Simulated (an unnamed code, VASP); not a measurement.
This is a calculation of KBr for VASP 6.6.1.

The input INCAR:

```
SYSTEM = KBr
PREC = Accurate
ENCUT = 600
EDIFF = 1E-7
ISMEAR = -1
SIGMA = 0.05
LREAL = .FALSE.
LASPH = .TRUE.
NELM = 100
ALGO = Normal
ISIF = 3
LWAVE = .FALSE.
LCHARG = .FALSE.
GGA = RP
IVDW = 13
IBRION = 2
NSW = 60
EDIFFG = -0.01
```

Contents of KPOINTS:

```
Automatic mesh
0
G
  7 7 7
  0 0 0
```

Contents of POSCAR:

```
KBr
1.0
    0.0000000000      3.3000000000      3.3000000000
    3.3000000000      0.0000000000      3.3000000000
    3.3000000000      3.3000000000      0.0000000000
Br K
1 1
Direct
    0.5000000000      0.5000000000      0.5000000000
    0.0000000000      0.0000000000      0.0000000000
```

Potentials or basis: VASP PAW PBE potentials, release 64 (Br, K_sv).

Command:

```console
$ cat potpaw_PBE.64/Br/POTCAR potpaw_PBE.64/K_sv/POTCAR > POTCAR
$ mpirun -np 1 vasp_std > vasp.out
```

Task: Translate it to the unnamed code. Potentials there: unnamed-code PAW.

Result: As run (the cutoff follows the program's own potentials):

input.yaml

```yaml
crystal:
  lattice:
    - [0.0, 3.3, 3.3]
    - [3.3, 0.0, 3.3]
    - [3.3, 3.3, 0.0]
  atoms:
    - { symbol: Br, position: [0.5, 0.5, 0.5] }
    - { symbol: K, position: [0.0, 0.0, 0.0] }
hamiltonian:
  xc: rpbe
  pseudopotentials: { kind: paw }
  dispersion: d4
kpoints:
  mp_grid: { grid: [7, 7, 7] }
scf:
  occupations: { method: fermi_dirac, width: 0.05 }
output:
  forces: true
  stress: true
relax:
  f_tol: 0.01
  max_steps: 40
  cell: { stress_tol: 0.05 }
```

Potentials or basis: unnamed-code PAW.

Run with:

```bash
$ dft run input.yaml --threads 2 --pin off --max-ram 5632MiB --backend cpu --events-out ev --progress --plain --runs-dir out
```

Both were run:

|  | VASP | unnamed code | unnamed code less VASP |
| --- | --- | --- | --- |
| relaxed volume (Å³/atom) | 38.61 | 38.50 | -0.105 |
| relaxed length of the cell vector where the two differ most in proportion (Å) | 4.780 | 4.775 | -0.0044 |

VASP's potentials were made for PBE, not for RPBE.

Noted on the unnamed code's run: odd divisions of the mesh miss points on the zone boundary, where band edges often lie, so the gap on the mesh can be too wide; the plane-wave basis is chosen anew once the cell has moved, so the energies of steps on either side of that aren't comparable.

Cost of the runs:

- unnamed code: 3 s of wall time on 2 threads of an Arm Neoverse V1, started by `dft run input.yaml --threads 2 --pin off --max-ram 5632MiB --backend cpu --events-out ev --progress --plain --runs-dir out`.

Each time is that of a single run on a host shared with other jobs, which can slow it. The unnamed code's time covers its whole relaxation, of 5 steps. The unnamed code was a development build. These times show the scale of the cost.
